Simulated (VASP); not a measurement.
ZnS, 4 atoms in the cell. Symmetry: P6_3mc, No. 186, hexagonal system. The conventional cell has a = 3.959 Å, b = 3.959 Å, c = 6.494 Å, α = 90.00°, β = 90.00°, γ = 120.00°. Within 3.2 Å of Zn (site symmetry 3m) lie 4 S at 2.43 Å. Within 3.2 Å of S (site symmetry 3m) lie 4 Zn at 2.43 Å.  This cell differs from its parent crystal: equal strain along all axes, cell held: +3.0 %.

- Program: VASP 6.6.1
- Task: relaxation of the atoms
- Functional: PBE
- Potentials or basis: VASP PAW PBE potentials, release 64 (Zn, S)
- Cutoff: 520 eV
- k mesh: 12 × 12 × 4
- Occupations: gaussian, width 0.02 eV
- Spin: no spin polarisation
- Dipole correction: no
- Further INCAR settings: ALGO = Normal; EDIFF = 1e-07; IBRION = 2; EDIFFG = -0.008; NSW = 60

Potentials or basis: VASP PAW PBE potentials, release 64 (Zn, S).

Command:

```sh
$ cat potpaw_PBE.64/Zn/POTCAR potpaw_PBE.64/S/POTCAR > POTCAR
$ mpirun -np 1 vasp_std > vasp.out
```

Hardware: 1 thread of Intel(R) Xeon(R) Platinum 8259CL CPU @ 2.50GHz (Skylake/Cascade Lake), on a shared host.

**Question.** Estimate the wall time of this run.

**Answer.** It took 2.5 min on 1 thread of Intel(R) Xeon(R) Platinum 8259CL CPU @ 2.50GHz (Skylake/Cascade Lake), on a shared host, peak memory 0.25 GiB. Counts: scf iterations 16, k points 57, ion steps 1.
